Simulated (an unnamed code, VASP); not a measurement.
Rb: VASP beside the unnamed code

Contents of INCAR:

```
SYSTEM = Rb
ALGO = Normal ; EDIFF = 1E-7
EDIFFG = -0.005 ; ENCUT = 600
GGA = PE ; IBRION = 2
ISIF = 3 ; ISMEAR = -1
LASPH = .True. ; LCHARG = .False.
LREAL = .False. ; LWAVE = .False.
NELM = 100 ; NSW = 100
PREC = Accurate ; SIGMA = 0.03
```

KPOINTS

```
k-points
0
Gamma
  11 11 11
  0 0 0
```

Contents of POSCAR:

```
Rb
1.0
    0.0000000000      2.5553258337      2.5553258337
    2.5553258337      0.0000000000      2.5553258337
    2.5553258337      2.5553258337      0.0000000000
Rb
1
Direct
    0.0000000000      0.0000000000      0.0000000000
```

Input for the unnamed code:

```yaml
crystal:
  lattice:
    - [0.0, 2.5553258337, 2.5553258337]
    - [2.5553258337, 0.0, 2.5553258337]
    - [2.5553258337, 2.5553258337, 0.0]
  atoms:
    - { symbol: Rb, position: [0.0, 0.0, 0.0] }
kpoints:
  mp_grid: { grid: [11, 11, 11] }
scf:
  occupations: { method: fermi_dirac, width: 0.03 }
hamiltonian:
  xc: pbe
  pseudopotentials: { kind: paw }
output:
  forces: true
  stress: true
relax:
  f_tol: 0.005
  max_steps: 80
  cell: {}
```

Alike in both runs: task relaxation of cell and atoms; functional PBE; k mesh 11 × 11 × 11; occupations fermi-dirac, width 0.03 eV; no spin polarisation.

|  | VASP | unnamed code |
| --- | --- | --- |
| version | VASP 6.6.1 | unnamed code |
| potentials or method | VASP PAW PBE potentials, release 64 (Rb_sv) | PAW with the unnamed code's default frozen-core files, scalar-relativistic |
| plane-wave cutoff (eV) | 600 | 420 |
| valence electrons in the cell | 9 | 9 |

|  | VASP | unnamed code | unnamed code less VASP |
| --- | --- | --- | --- |
| relaxed volume (Å³/atom) | 90.34 | 91.44 | +1.101 |
| relaxed length of the cell vector where the two differ most in proportion (Å) | 5.037 | 5.057 | +0.0204 |

Noted on VASP's run: the volume moved by over 15 %.

Time and hardware:

|  | VASP | unnamed code |
| --- | --- | --- |
| wall time | not given | 10 s |
| run on | 1 core | 1 thread |
| processor | Intel Xeon Platinum 8488C (Sapphire Rapids) | not recorded |
| launch command | `mpirun -np 1 vasp_std > vasp.out` | `dft run input.yaml --threads 1 --pin off --max-ram 2048MiB --backend cpu --events-out ev --progress --plain --runs-dir out` |

Each run was timed once on a host shared with other jobs, which can slow it. The unnamed code's time covers its whole relaxation, of 13 steps. The unnamed code was a development build. These times show the scale of the cost.
